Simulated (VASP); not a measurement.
Set up this calculation in VASP 6.6.1, as the native input.

* Task: single point
* Functional: PBE
* Potentials or basis: VASP PAW PBE potentials, release 64 (Mg, O)
* Cutoff: 520 eV
* k mesh: 1 × 1 × 14
* Occupations: gaussian, width 0.05 eV
* Spin: no spin polarisation
* Dipole correction: no
* Further INCAR settings: LREAL = Auto; ALGO = Normal; EDIFF = 1e-07; NBANDS = 56

The structure of MgO lies in POSCAR:

```
MgO
1.0
   17.4000000000      0.0000000000      0.0000000000
    0.0000000000     17.9000000000      0.0000000000
    0.0000000000      0.0000000000      3.3016081898
Mg O
10 10
Direct
    0.7558182020      0.5528569593      0.5000000000
    0.6749999576      0.6889281725      1.0000000000
    0.5273376774      0.7528352452      0.5000000000
    0.3692333336      0.7201678479      1.0000000000
    0.2610774118      0.6034038158      0.5000000000
    0.2441817980      0.4471430407      1.0000000000
    0.3250000424      0.3110718275      0.5000000000
    0.4726623226      0.2471647548      1.0000000000
    0.6307666664      0.2798321521      0.5000000000
    0.7389225882      0.3965961842      1.0000000000
    0.7389225882      0.6034038158      1.0000000000
    0.6307666664      0.7201678479      0.5000000000
    0.4726623226      0.7528352452      1.0000000000
    0.3250000424      0.6889281725      0.5000000000
    0.2441817980      0.5528569593      1.0000000000
    0.2610774118      0.3965961842      0.5000000000
    0.3692333336      0.2798321521      1.0000000000
    0.5273376774      0.2471647548      0.5000000000
    0.6749999576      0.3110718275      1.0000000000
    0.7558182020      0.4471430407      0.5000000000
```

These files were run (other wordings do the same):

INCAR

```
PREC = Accurate
ENCUT = 520
EDIFF = 1E-7
ISMEAR = 0
SIGMA = 0.05
LREAL = Auto
LASPH = T
NELM = 100
ALGO = Normal
ISIF = 2
LWAVE = F
LCHARG = T
GGA = PE
LELF = T
LVHAR = T
NBANDS = 56
```

KPOINTS

```
Automatic mesh
0
Gamma
  1 1 14
```

Potentials or basis: VASP PAW PBE potentials, release 64 (Mg, O).

Run with:

```console
$ cat potpaw_PBE.64/Mg/POTCAR potpaw_PBE.64/O/POTCAR > POTCAR
$ mpirun -np 1 vasp_std > vasp.out
```

It gave:

```yaml
Largest_force: 0.392 eV/Å
Band_gap_on_the_k_mesh: 3.16 eV (least direct gap 3.26 eV)
```

Wall time 17 min on 1 thread of Intel(R) Xeon(R) 6975P-C (Granite Rapids), on a shared host, peak memory 1.2 GiB.
